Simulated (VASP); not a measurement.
Si2Ni (fluorite type): single point with PBE

Si2Ni (fluorite type):

```
Ni Si
1.0
     0.00000    2.52722    2.52722
     2.52722    0.00000    2.52722
     2.52722    2.52722    0.00000
Ni Si
1 2
Direct
  0.00000 0.00000 0.00000
  0.25000 0.25000 0.25000
  0.75000 0.75000 0.75000
```

```yaml
Program: VASP 6.6.1
Task: single point
Functional: PBE
Potentials_or_basis: VASP PAW PBE potentials, release 64 (Ni, Si)
Cutoff: 600 eV
k_mesh: 11 × 11 × 11
Occupations: fermi-dirac, width 0.1 eV
Spin: no spin polarisation
```

```json
{
 "Pressure": "54.1 GPa",
 "Band gap on the k mesh": "zero (bands 9 and 10 overlap by 1.93 eV)"
}
```

Levels at points of the mesh, in eV from the Fermi level:
| k point | band 5 | band 6 | band 7 | band 8 | band 9 | band 10 | band 11 | band 12 | band 13 | band 14 |
| --- | --- | --- | --- | --- | --- | --- | --- | --- | --- | --- |
| (0.00, 0.00, 0.00) | -5.02 | -5.02 | 1.27 | 1.62 | 1.62 | 1.62 | 1.78 | 1.78 | 1.78 | 5.04 |

It took 29 s on 1 thread of AMD EPYC 7R13 Processor (Zen 3), with other jobs on the host, peak memory 0.16 GiB.

Caveat: the cell stands under pressure. Spin polarisation is off, so any magnetic state and its effect on volume and gap are missing.
